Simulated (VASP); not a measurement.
# GaH6 (Pm-3m) in VASP: single point with PBE

Aim: the single point of GaH6 with PBE.

Program: VASP 6.6.1. These are calculated values, not measurements. Logs are shortened: lines on timing, memory, paths and dates and some standing lists are left out, and cuts for length are marked.

### Step 1. The cell of the first run

The structure is cubic, space group Pm-3m (No. 221). The conventional cell has a = 3.942 Å, b = 3.942 Å, c = 3.942 Å, α = 90.00°, β = 90.00°, γ = 90.00°. Within 4.0 Å of Ga (site symmetry m-3m) lie 24 H at 2.90 Å and 6 Ga at 3.94 Å. H (site symmetry 4mm) has 5 H at 1.63 Å within 2.2 Å.

The cell was generated, and may not be a known phase.

### Step 2. Single point, PBE

File INCAR:

```
  ALGO = Normal
  EDIFF = 1E-6
  ENCUT = 500
  GGA = PE
  GGA_COMPAT = F
  ISIF = 2
  ISMEAR = 0
  LASPH = T
  LCHARG = F
  LREAL = F
  LWAVE = F
  NBANDS = 18
  NELM = 120
  PREC = Accurate
  SIGMA = 0.1
```

File KPOINTS:

```
k-points
0
Gamma
  4 4 4
```

File POSCAR:

```
GaH6
1.0
    3.9417338900      0.0000000000      0.0000000000
    0.0000000000      3.9417338900      0.0000000000
    0.0000000000      0.0000000000      3.9417338900
Ga H
1 6
Direct
    0.0000000000      0.0000000000      0.0000000000
    0.2070000000      0.5000000000      0.5000000000
    0.5000000000      0.2070000000      0.5000000000
    0.7930000000      0.5000000000      0.5000000000
    0.5000000000      0.7930000000      0.5000000000
    0.5000000000      0.5000000000      0.2070000000
    0.5000000000      0.5000000000      0.7930000000
```

Potentials or basis: VASP PAW PBE potentials, release 64 (Ga_d, H).

On the command line:

```sh
$ cat potpaw_PBE.64/Ga_d/POTCAR potpaw_PBE.64/H/POTCAR > POTCAR
$ mpirun -np 1 vasp_std > vasp.out
```

OUTCAR:

```text
EDIFF = 1E-6
   ENCUT = 500
   GGA = PE
   ISIF = 2
   ISMEAR = 0
   LASPH = T
   LREAL = F
   NELM = 120
   PREC = Accurate

 ion  position               nearest neighbor table
   1  0.000  0.000  0.000-
   2  0.207  0.500  0.500-
   3  0.500  0.207  0.500-
   4  0.793  0.500  0.500-
   5  0.500  0.793  0.500-
   6  0.500  0.500  0.207-
   7  0.500  0.500  0.793-

  LATTYP: Found a simple cubic cell.
 ALAT       =     3.9417338900

  Lattice vectors:

 A1 = (   3.9417338900,   0.0000000000,   0.0000000000)
 A2 = (   0.0000000000,   3.9417338900,   0.0000000000)
 A3 = (   0.0000000000,   0.0000000000,   3.9417338900)

Analysis of symmetry for initial positions (statically):
=====================================================================
 Subroutine PRICEL returns:
 Original cell was already a primitive cell.

 Routine SETGRP: Setting up the symmetry group for a
 simple cubic supercell.

 Subroutine GETGRP returns: Found 48 space group operations
 (whereof 48 operations were pure point group operations)
 out of a pool of 48 trial point group operations.

The static configuration has the point symmetry O_h .

Analysis of symmetry for dynamics (positions and initial velocities):
=====================================================================
 Subroutine PRICEL returns:
 Original cell was already a primitive cell.

 Routine SETGRP: Setting up the symmetry group for a
 simple cubic supercell.

 Subroutine GETGRP returns: Found 48 space group operations
 (whereof 48 operations were pure point group operations)
 out of a pool of 48 trial point group operations.

The dynamic configuration has the point symmetry O_h .

 Subroutine INISYM returns: Found 48 space group operations
 (whereof 48 operations are pure point group operations),
 and found     1 'primitive' translations

----------------------------------------------------------------------------------------

                                     Primitive cell

  volume of cell :      61.2438

  direct lattice vectors                    reciprocal lattice vectors
     3.941733890  0.000000000  0.000000000     0.253695462  0.000000000  0.000000000
     0.000000000  3.941733890  0.000000000     0.000000000  0.253695462  0.000000000
     0.000000000  0.000000000  3.941733890     0.000000000  0.000000000  0.253695462

  length of vectors
     3.941733890  3.941733890  3.941733890     0.253695462  0.253695462  0.253695462

  position of ions in fractional coordinates (direct lattice)
     0.000000000  0.000000000  0.000000000
     0.207000000  0.500000000  0.500000000
     0.500000000  0.207000000  0.500000000
     0.793000000  0.500000000  0.500000000
     0.500000000  0.793000000  0.500000000
     0.500000000  0.500000000  0.207000000
     0.500000000  0.500000000  0.793000000

  ion indices of the primitive-cell ions
   primitive index   ion index
                 1           1
                 2           2
                 3           3
                 4           4
                 5           5
                 6           6
                 7           7

----------------------------------------------------------------------------------------

 KPOINTS: k-points

Automatic generation of k-mesh.
 Grid dimensions read from file:
 generate k-points for:    4    4    4

 Generating k-lattice:

  Cartesian coordinates                     Fractional coordinates (reciprocal lattice)
     0.063423865  0.000000000  0.000000000     0.250000000  0.000000000  0.000000000
     0.000000000  0.063423865  0.000000000     0.000000000  0.250000000  0.000000000
     0.000000000  0.000000000  0.063423865     0.000000000  0.000000000  0.250000000

  Length of vectors
     0.063423865  0.063423865  0.063423865

  Shift w.r.t. Gamma in fractional coordinates (k-lattice)
     0.000000000  0.000000000  0.000000000

 Subroutine IBZKPT returns following result:
 ===========================================

 Found     10 irreducible k-points:

 Following reciprocal coordinates:
            Coordinates               Weight
  0.000000  0.000000  0.000000      1.000000
  0.250000  0.000000  0.000000      6.000000
  0.500000  0.000000  0.000000      3.000000
  0.250000  0.250000  0.000000     12.000000
  0.500000  0.250000  0.000000     12.000000
  0.500000  0.500000  0.000000      3.000000
  0.250000  0.250000  0.250000      8.000000
  0.500000  0.250000  0.250000     12.000000
  0.500000  0.500000  0.250000      6.000000
  0.500000  0.500000  0.500000      1.000000
   k-points           NKPTS =     10   k-points in BZ     NKDIM =     10   number of bands    NBANDS=     18
   number of dos      NEDOS =    301   number of ions     NIONS =      7
   total plane-waves  NPLWV =  27000
   dimension x,y,z NGX =    30 NGY =   30 NGZ =   30
   dimension x,y,z NGXF=    60 NGYF=   60 NGZF=   60
   ions per type =               1   6
   NGX,Y,Z   is equivalent  to a cutoff of  12.65, 12.65, 12.65 a.u.
   NGXF,Y,Z  is equivalent  to a cutoff of  25.31, 25.31, 25.31 a.u.
 SYSTEM =  unknown system
   PREC   = accura    normal or accurate (medium, high low for compatibility)
   ISTART =      0    job   : 0-new  1-cont  2-samecut
   ICHARG =      2    charge: 1-file 2-atom 10-const
   ISPIN  =      1    spin polarized calculation?
   LNONCOLLINEAR =      F non collinear calculations
   LSORBIT =      F    spin-orbit coupling
   LASPH  =      T    aspherical Exc in radial PAW
   ENCUT  =  500.0 eV  36.75 Ry    6.06 a.u.   7.19  7.19  7.19*2*pi/ulx,y,z
   NELM   =    120;   NELMIN=  2; NELMDL= -5     # of ELM steps
   EDIFF  = 0.1E-05   stopping-criterion for ELM
   LREAL  =      F    real-space projection
   EDIFFG = 0.1E-04   stopping-criterion for IOM
   NSW    =      0    number of steps for IOM
   IBRION =     -1    ionic relax: 0-MD 1-quasi-New 2-CG
   NFREE  =      0    steps in history (QN), initial steepest desc. (CG)
   ISIF   =      2    stress and relaxation
   ISYM   =      2    0-nonsym 1-usesym 2-fastsym
   POTIM  = 0.5000    time-step for ionic-motion
   TEBEG  =    0.0;   TEEND  =   0.0 temperature during run
   PSTRESS=    0.0 pullay stress
   NELECT =      19.0000    total number of electrons
   NUPDOWN=      -1.0000    fix difference up-down
   EMIN   =  10.00;   EMAX   =-10.00  energy-range for DOS
   EFERMI =   0.00;   METHOD = LEGACY
   ISMEAR =     0;   SIGMA  =   0.10  broadening in eV -4-tet -1-fermi 0-gaus
   EFERMI_NEDOS =   21; number of points for ismear=-14 and -15
   IALGO  =     38    algorithm
   IMIX   =      4    mixing-type and parameters
     AMIX     =   0.40;   BMIX     =  1.00
     AMIX_MAG =   1.60;   BMIX_MAG =  1.00
  volume/ion in A,a.u.               =       8.75        59.04
  Fermi-wavevector in a.u.,A,eV,Ry     =   1.108253  2.094294 16.710997  1.228224
  Thomas-Fermi vector in A             =   2.244777
   LORBIT       =      0    0 simple, 1 ext, 2 COOP (PROOUT), +10 PAW based schemes
   GGA     = PE    functional components
   LHFCALC =     F    Hartree Fock is set to
   AEXX    =    0.0000 exact exchange contribution
   IVDW    =     0    specifies the selected vdW correction
   LEPSILON=     F    determine dielectric tensor
   LRPA    =     F    only Hartree local field effects (RPA)
 non-spin polarized calculation
 Gauss-broadening in eV      SIGMA  =   0.10
  energy-cutoff  :      500.00
  volume of cell :       61.24
 maximum number of plane-waves:      1596
 NGX is ok and might be reduce to    30
   NGX = 15   NGY = 15   NGZ = 15

 number of electron      18.9999989 magnetization

 Free energy of the ion-electron system (eV)
  ---------------------------------------------------
  ext. energy  EPLUGINS =         0.00000000
  ---------------------------------------------------
  free energy    TOTEN  =       -15.97783506 eV

  energy without entropy =      -15.96906415  energy(sigma->0) =      -15.97344960

 E-fermi :   0.9500     XC(G=0):  -8.8311

 val. band max:        0.8692855078   @ k =   0.5000   0.0000   0.0000
 cond. band min:       1.0098616330   @ k =   0.2500   0.0000   0.0000
 fundamental gap:      0.1405761252
 Fermi energy:         0.9499534574

 k-point     1 :       0.0000    0.0000    0.0000
  band No.  band energies     occupation
      1     -14.0546      2.00000
      2     -14.0546      2.00000
      3     -14.0300      2.00000
      4     -14.0300      2.00000
      5     -14.0300      2.00000
      6      -9.3730      2.00000
[... 10 lines left out ...]
     17      11.5978      0.00000
     18      11.7380      0.00000

 k-point     2 :       0.2500    0.0000    0.0000
  band No.  band energies     occupation
      1     -14.0536      2.00000
      2     -14.0447      2.00000
      3     -14.0335      2.00000
      4     -14.0335      2.00000
      5     -14.0297      2.00000
      6      -8.8852      2.00000
[... 10 lines left out ...]
     17      12.4546      0.00000
     18      12.5220      0.00000

 k-point     3 :       0.5000    0.0000    0.0000
  band No.  band energies     occupation
      1     -14.0526      2.00000
      2     -14.0371      2.00000
      3     -14.0371      2.00000
      4     -14.0349      2.00000
      5     -14.0294      2.00000
      6      -8.0315      2.00000
[... 10 lines left out ...]
     17      12.8272      0.00000
     18      12.8272      0.00000

 k-point     4 :       0.2500    0.2500    0.0000
  band No.  band energies     occupation
      1     -14.0485      2.00000
      2     -14.0390      2.00000
      3     -14.0389      2.00000
      4     -14.0332      2.00000
      5     -14.0329      2.00000
      6      -8.4045      2.00000
[... 81 lines left out ...]
      4     -14.0372      2.00000
      5     -14.0279      2.00000
      6      -7.1412      2.00000
[... 10 lines left out ...]
     17      11.3491      0.00000
     18      12.6149      0.00000

 k-point     9 :       0.5000    0.5000    0.2500
  band No.  band energies     occupation
      1     -14.0495      2.00000
      2     -14.0416      2.00000
      3     -14.0416      2.00000
      4     -14.0324      2.00000
      5     -14.0222      2.00000
      6      -6.4518      2.00000
[... 10 lines left out ...]
     17      12.2469      0.00000
     18      12.6360      0.00000

 k-point    10 :       0.5000    0.5000    0.5000
  band No.  band energies     occupation
      1     -14.0474      2.00000
      2     -14.0474      2.00000
      3     -14.0474      2.00000
      4     -14.0220      2.00000
      5     -14.0220      2.00000
      6      -5.7445      2.00000
[... 10 lines left out ...]
     17      15.6437      0.00000
     18      15.6437      0.00000

------------------------ aborting loop because EDIFF is reached ----------------------------------------

  FORCE on cell =-STRESS in cart. coord.  units (eV):
  Direction    XX          YY          ZZ          XY          YZ          ZX
  --------------------------------------------------------------------------------------
  -------------------------------------------------------------------------------------
  Total       -3.7851727     -3.7851727     -3.7851727      0.0000000      0.0000000      0.0000000
  in kB      -99.0226114    -99.0226114    -99.0226114      0.0000000      0.0000000      0.0000000
  external PRESSURE =     -99.0226114 kB  Pullay stress =       0.0000000 kB

 VOLUME and BASIS-vectors are now :
 -----------------------------------------------------------------------------
  energy-cutoff  :      500.00
  volume of cell :       61.24
      direct lattice vectors                 reciprocal lattice vectors
     3.941733890  0.000000000  0.000000000     0.253695462  0.000000000  0.000000000
     0.000000000  3.941733890  0.000000000     0.000000000  0.253695462  0.000000000
     0.000000000  0.000000000  3.941733890     0.000000000  0.000000000  0.253695462

 POSITION                                       TOTAL-FORCE (eV/Angst)
 -----------------------------------------------------------------------------------
      0.00000      0.00000      0.00000        -0.000000     -0.000000      0.000000
      0.81594      1.97087      1.97087        -1.159478     -0.000000     -0.000000
      1.97087      0.81594      1.97087        -0.000000     -1.159478      0.000000
      3.12579      1.97087      1.97087         1.159478     -0.000000     -0.000000
      1.97087      3.12579      1.97087        -0.000000      1.159478     -0.000000
      1.97087      1.97087      0.81594         0.000000     -0.000000     -1.159478
      1.97087      1.97087      3.12579        -0.000000     -0.000000      1.159478
 -----------------------------------------------------------------------------------
    total drift:                                0.000000     -0.000000      0.000000

  FREE ENERGIE OF THE ION-ELECTRON SYSTEM (eV)
  ---------------------------------------------------
  free  energy   TOTEN  =       -15.9778350590 eV

  energy  without entropy=      -15.9690641451  energy(sigma->0) =      -15.97344960
```

It took 7.1 s on 1 thread of Intel Xeon 8481C, shared host; peak memory 0.16 GiB.

What came out:

* Free energy: -15.9778 eV
* Pressure: -9.9 GPa
* Largest force: 1.159 eV/Å
* Band gap on the k mesh: zero (an odd number of electrons rules out a gap without spin polarisation)

Forces in eV/Å, atoms in the order of the input:
```
Ga   0.000  0.000  0.000
H   -1.159  0.000  0.000
H    0.000 -1.159  0.000
H    1.159  0.000  0.000
H    0.000  1.159  0.000
H    0.000  0.000 -1.159
H    0.000  0.000  1.159
```

Caveat: the k points lie up to 0.40 Å⁻¹ apart, too coarse for converged energies and pressures of a metal; an odd number of electrons without spin polarisation forces a metal; a magnetic or distorted state may lie lower.

The gap in the log of VASP goes by the Fermi energy; the results here count the filled bands.